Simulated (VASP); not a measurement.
# Ba (Im-3m) in VASP: relaxation of cell and atoms with PBEsol

Aim: the relaxation of cell and atoms of Ba with PBEsol.

All numbers are computed with VASP 6.6.1; they aren't measurements. Logs are shortened: lines on timing, memory, paths and dates and some standing lists are left out, and cuts for length are marked.

## (1) The cell of the first run

It takes space group Im-3m (No. 229, cubic). The conventional cell has a = 5.010 Å, b = 5.010 Å, c = 5.010 Å, α = 90.00°, β = 90.00°, γ = 90.00°. Within 5.7 Å of Ba (site symmetry m-3m) lie 14 Ba at 4.34 to 5.01 Å.

## (2) Relaxation of cell and atoms, PBEsol

Input file INCAR:

```
SYSTEM = Ba
PREC = Accurate
ENCUT = 500
EDIFF = 1E-7
ISMEAR = 1
SIGMA = 0.05
LREAL = .False.
LASPH = .True.
NELM = 120
ALGO = Normal
ISIF = 3
LWAVE = .False.
LCHARG = .False.
GGA = PS
IBRION = 2
NSW = 80
EDIFFG = -0.03
GGA_COMPAT = .False.
NELMIN = 4
```

Input file KPOINTS:

```
regular mesh
0
Gamma
  6 6 6
  0 0 0
```

Input file POSCAR:

```
Ba
1.0
    2.5050000000      2.5050000000      2.5050000000
   -2.5050000000      2.5050000000      2.5050000000
   -2.5050000000     -2.5050000000      2.5050000000
Ba
1
Direct
    0.0000000000      0.0000000000      0.0000000000
```

Potentials or basis: VASP PAW PBE potentials, release 64 (Ba_sv).

Started as:

```
> cat potpaw_PBE.64/Ba_sv/POTCAR > POTCAR
> mpirun -np 1 vasp_std > vasp.out
```

OUTCAR:

```text
SYSTEM = Ba
   PREC = Accurate
   ENCUT = 500
   EDIFF = 1E-7
   ISMEAR = 1
   LREAL = .False.
   LASPH = .True.
   NELM = 120
   ISIF = 3
   GGA = PS
   IBRION = 2
   NSW = 80
   EDIFFG = -0.03
   NELMIN = 4

 ion  position               nearest neighbor table
   1  0.000  0.000  0.000-

  LATTYP: Found a body centered cubic cell.
 ALAT       =     5.0100000000

  Lattice vectors:

 A1 = (   2.5050000000,  -2.5050000000,  -2.5050000000)
 A2 = (   2.5050000000,   2.5050000000,   2.5050000000)
 A3 = (  -2.5050000000,  -2.5050000000,   2.5050000000)

Analysis of symmetry for initial positions (statically):
=====================================================================
 Subroutine PRICEL returns:
 Original cell was already a primitive cell.

 Routine SETGRP: Setting up the symmetry group for a
 body centered cubic supercell.

 Subroutine GETGRP returns: Found 48 space group operations
 (whereof 48 operations were pure point group operations)
 out of a pool of 48 trial point group operations.

The static configuration has the point symmetry O_h .

Analysis of symmetry for dynamics (positions and initial velocities):
=====================================================================
 Subroutine PRICEL returns:
 Original cell was already a primitive cell.

 Routine SETGRP: Setting up the symmetry group for a
 body centered cubic supercell.

 Subroutine GETGRP returns: Found 48 space group operations
 (whereof 48 operations were pure point group operations)
 out of a pool of 48 trial point group operations.

The dynamic configuration has the point symmetry O_h .

 Subroutine INISYM returns: Found 48 space group operations
 (whereof 48 operations are pure point group operations),
 and found     1 'primitive' translations

----------------------------------------------------------------------------------------

                                     Primitive cell

  volume of cell :      62.8758

  direct lattice vectors                    reciprocal lattice vectors
     2.505000000  2.505000000  2.505000000     0.199600798  0.000000000  0.199600798
    -2.505000000  2.505000000  2.505000000    -0.199600798  0.199600798  0.000000000
    -2.505000000 -2.505000000  2.505000000     0.000000000 -0.199600798  0.199600798

  length of vectors
     4.338787273  4.338787273  4.338787273     0.282278156  0.282278156  0.282278156

  position of ions in fractional coordinates (direct lattice)
     0.000000000  0.000000000  0.000000000

  ion indices of the primitive-cell ions
   primitive index   ion index
                 1           1

----------------------------------------------------------------------------------------

 KPOINTS: regular mesh

Automatic generation of k-mesh.
 Grid dimensions read from file:
 generate k-points for:    6    6    6

 Generating k-lattice:

  Cartesian coordinates                     Fractional coordinates (reciprocal lattice)
     0.033266800  0.000000000  0.033266800     0.166666667  0.000000000  0.000000000
    -0.033266800  0.033266800  0.000000000     0.000000000  0.166666667  0.000000000
     0.000000000 -0.033266800  0.033266800     0.000000000  0.000000000  0.166666667

  Length of vectors
     0.047046359  0.047046359  0.047046359

  Shift w.r.t. Gamma in fractional coordinates (k-lattice)
     0.000000000  0.000000000  0.000000000

 Subroutine IBZKPT returns following result:
 ===========================================

 Found     16 irreducible k-points:

 Following reciprocal coordinates:
            Coordinates               Weight
  0.000000  0.000000  0.000000      1.000000
  0.166667  0.000000  0.000000     12.000000
  0.333333  0.000000  0.000000     12.000000
  0.500000  0.000000  0.000000      6.000000
  0.333333  0.166667  0.000000     24.000000
  0.500000  0.166667 -0.000000     48.000000
[... 8 lines left out ...]
  0.500000  0.333333  0.333333     12.000000
  0.500000  0.500000  0.500000      1.000000
   k-points           NKPTS =     16   k-points in BZ     NKDIM =     16   number of bands    NBANDS=      9
   number of dos      NEDOS =    301   number of ions     NIONS =      1
   total plane-waves  NPLWV =  32768
   dimension x,y,z NGX =    32 NGY =   32 NGZ =   32
   dimension x,y,z NGXF=    64 NGYF=   64 NGZF=   64
   ions per type =               1
   NGX,Y,Z   is equivalent  to a cutoff of  12.26, 12.26, 12.26 a.u.
   NGXF,Y,Z  is equivalent  to a cutoff of  24.52, 24.52, 24.52 a.u.
 SYSTEM =  Ba
   PREC   = accura    normal or accurate (medium, high low for compatibility)
   ISTART =      0    job   : 0-new  1-cont  2-samecut
   ICHARG =      2    charge: 1-file 2-atom 10-const
   ISPIN  =      1    spin polarized calculation?
   LNONCOLLINEAR =      F non collinear calculations
   LSORBIT =      F    spin-orbit coupling
   LASPH  =      T    aspherical Exc in radial PAW
   ENCUT  =  500.0 eV  36.75 Ry    6.06 a.u.   7.91  7.91  7.91*2*pi/ulx,y,z
   NELM   =    120;   NELMIN=  4; NELMDL= -5     # of ELM steps
   EDIFF  = 0.1E-06   stopping-criterion for ELM
   LREAL  =      F    real-space projection
   EDIFFG = -.3E-01   stopping-criterion for IOM
   NSW    =     80    number of steps for IOM
   IBRION =      2    ionic relax: 0-MD 1-quasi-New 2-CG
   NFREE  =      1    steps in history (QN), initial steepest desc. (CG)
   ISIF   =      3    stress and relaxation
   ISYM   =      2    0-nonsym 1-usesym 2-fastsym
   POTIM  = 0.5000    time-step for ionic-motion
   TEBEG  =    0.0;   TEEND  =   0.0 temperature during run
   PSTRESS=    0.0 pullay stress
   NELECT =      10.0000    total number of electrons
   NUPDOWN=      -1.0000    fix difference up-down
   EMIN   =  10.00;   EMAX   =-10.00  energy-range for DOS
   EFERMI =   0.00;   METHOD = LEGACY
   ISMEAR =     1;   SIGMA  =   0.05  broadening in eV -4-tet -1-fermi 0-gaus
   EFERMI_NEDOS =   21; number of points for ismear=-14 and -15
   IALGO  =     38    algorithm
   IMIX   =      4    mixing-type and parameters
     AMIX     =   0.40;   BMIX     =  1.00
     AMIX_MAG =   1.60;   BMIX_MAG =  1.00
  volume/ion in A,a.u.               =      62.88       424.31
  Fermi-wavevector in a.u.,A,eV,Ry     =   0.886980  1.676149 10.704157  0.786733
  Thomas-Fermi vector in A             =   2.008218
   LORBIT       =      0    0 simple, 1 ext, 2 COOP (PROOUT), +10 PAW based schemes
   GGA     = PS    functional components
   LHFCALC =     F    Hartree Fock is set to
   AEXX    =    0.0000 exact exchange contribution
   IVDW    =     0    specifies the selected vdW correction
   LEPSILON=     F    determine dielectric tensor
   LRPA    =     F    only Hartree local field effects (RPA)
 conjugate gradient relaxation of ions
 non-spin polarized calculation
 Methfessel and Paxton  Order N= 1 SIGMA  =   0.05
  energy-cutoff  :      500.00
  volume of cell :       62.88
 maximum number of plane-waves:      1638
   NGX = 15   NGY = 15   NGZ = 15

--------------------------------------- Ionic step        1  -------------------------------------------

 number of electron      10.0000000 magnetization

 number of electron       9.9999999 magnetization

 Free energy of the ion-electron system (eV)
  ---------------------------------------------------
  ext. energy  EPLUGINS =         0.00000000
  ---------------------------------------------------
  free energy    TOTEN  =        -2.13074171 eV

  energy without entropy =       -2.12985991  energy(sigma->0) =       -2.13044778

------------------------ aborting loop because EDIFF is reached ----------------------------------------

  FORCE on cell =-STRESS in cart. coord.  units (eV):
  Direction    XX          YY          ZZ          XY          YZ          ZX
  --------------------------------------------------------------------------------------
  -------------------------------------------------------------------------------------
  Total       -0.1792640     -0.1792640     -0.1792640     -0.0000000      0.0000000     -0.0000000
  in kB       -4.5679404     -4.5679404     -4.5679404     -0.0000000      0.0000000     -0.0000000
  external PRESSURE =      -4.5679404 kB  Pullay stress =       0.0000000 kB

 VOLUME and BASIS-vectors are now :
 -----------------------------------------------------------------------------
  energy-cutoff  :      500.00
  volume of cell :       62.88
      direct lattice vectors                 reciprocal lattice vectors
     2.505000000  2.505000000  2.505000000     0.199600798  0.000000000  0.199600798
    -2.505000000  2.505000000  2.505000000    -0.199600798  0.199600798  0.000000000
    -2.505000000 -2.505000000  2.505000000     0.000000000 -0.199600798  0.199600798
[... 36 lines left out ...]
 POSITION                                       TOTAL-FORCE (eV/Angst)
 -----------------------------------------------------------------------------------
     -0.00000      0.00000      0.00000         0.000000     -0.000000      0.000000
 -----------------------------------------------------------------------------------
    total drift:                               -0.000000     -0.000000      0.000000

  FREE ENERGIE OF THE ION-ELECTRON SYSTEM (eV)
  ---------------------------------------------------
  free  energy   TOTEN  =        -2.1344930578 eV

  energy  without entropy=       -2.1341895115  energy(sigma->0) =       -2.13439188

--------------------------------------- Ionic step        3  -------------------------------------------

 number of electron      10.0000000 magnetization

 Free energy of the ion-electron system (eV)
  ---------------------------------------------------
  ext. energy  EPLUGINS =         0.00000000
  ---------------------------------------------------
  free energy    TOTEN  =        -2.13633043 eV

  energy without entropy =       -2.13713994  energy(sigma->0) =       -2.13660027

 E-fermi :   1.7786     XC(G=0):  -7.7099

 val. band max:        1.7261349787   @ k =   0.3333   0.3333   0.3333
 cond. band min:       1.8161084301   @ k =   0.1667  -0.3333   0.1667
 fundamental gap:      0.0899734514
 Fermi energy:         1.7785726988

 k-point     1 :       0.0000    0.0000    0.0000
  band No.  band energies     occupation
      1     -27.0244      2.00000
      2     -11.9158      2.00000
      3     -11.9158      2.00000
      4     -11.9158      2.00000
      5      -1.0560      2.00000
      6       3.6190      0.00000
      7       3.6190      0.00000
      8       3.6190      0.00000
      9       5.1354      0.00000

 k-point     2 :       0.1667    0.0000    0.0000
  band No.  band energies     occupation
      1     -27.0102      2.00000
      2     -12.0670      2.00000
      3     -11.9620      2.00000
      4     -11.9169      2.00000
      5      -0.5246      2.00000
      6       3.2263      0.00000
      7       3.3006      0.00000
      8       4.1852      0.00000
      9       4.7691      0.00000
[... 188 lines left out ...]
 POSITION                                       TOTAL-FORCE (eV/Angst)
 -----------------------------------------------------------------------------------
     -0.00000      0.00000      0.00000         0.000000     -0.000000      0.000000
 -----------------------------------------------------------------------------------
    total drift:                               -0.000000     -0.000000      0.000000

  FREE ENERGIE OF THE ION-ELECTRON SYSTEM (eV)
  ---------------------------------------------------
  free  energy   TOTEN  =        -2.1363304275 eV

  energy  without entropy=       -2.1371399441  energy(sigma->0) =       -2.13660027

 reached required accuracy - stopping structural energy minimisation
```

It took 14 s on 1 thread of Intel Xeon 8481C, shared host; peak memory 0.18 GiB.

Results:

* Free energy: -2.1363 eV
* Relaxed volume: 59.24 Å³/atom
* Relaxed cell: a = 4.254 Å, b = 4.254 Å, c = 4.254 Å, α = 70.53°, β = 109.47°, γ = 70.53°
* Space group after relaxing (to 0.1 Å): Im-3m (No. 229)
* Energy gained by relaxing: 5.6 meV/atom
* Ionic steps: 3
* Pressure after relaxing: 0.0 GPa
* Band gap on the k mesh: zero (bands 5 and 6 overlap by 0.71 eV)

The path:
```csv
step,energy change (eV),largest force (eV/Å),pressure (GPa),volume (Å³)
1,0.0000,0.0000,-0.46,62.88
2,-0.0038,0.0000,-0.28,61.26
3,-0.0056,0.0000,0.01,59.24
```

Final structure:
```
Ba
1.0
     2.45579    2.45579    2.45579
    -2.45579    2.45579    2.45579
    -2.45579   -2.45579    2.45579
Ba
1
Direct
  0.00000 0.00000 0.00000
```

Levels at points of the mesh, in eV from the Fermi level:
| k point | band 1 | band 2 | band 3 | band 4 | band 5 | band 6 | band 7 | band 8 | band 9 |
| --- | --- | --- | --- | --- | --- | --- | --- | --- | --- |
| (0.00, 0.00, 0.00) | -28.80 | -13.69 | -13.69 | -13.69 | -2.83 | 1.84 | 1.84 | 1.84 | 3.36 |
| (0.50, 0.00, 0.00) | -28.75 | -14.26 | -13.87 | -13.70 | -0.99 | 0.63 | 1.42 | 3.34 | 3.96 |
| (0.50, 0.50, 0.50) | -28.70 | -14.08 | -14.08 | -14.08 | -0.67 | -0.67 | 4.61 | 4.61 | 4.61 |

Caveat: the PAW data sets were made with another functional, which shifts forces and pressure a little; spin-orbit coupling is left out, which moves the levels of the heavy elements.

The gap in the log of VASP goes by the Fermi energy; the results here count the filled bands.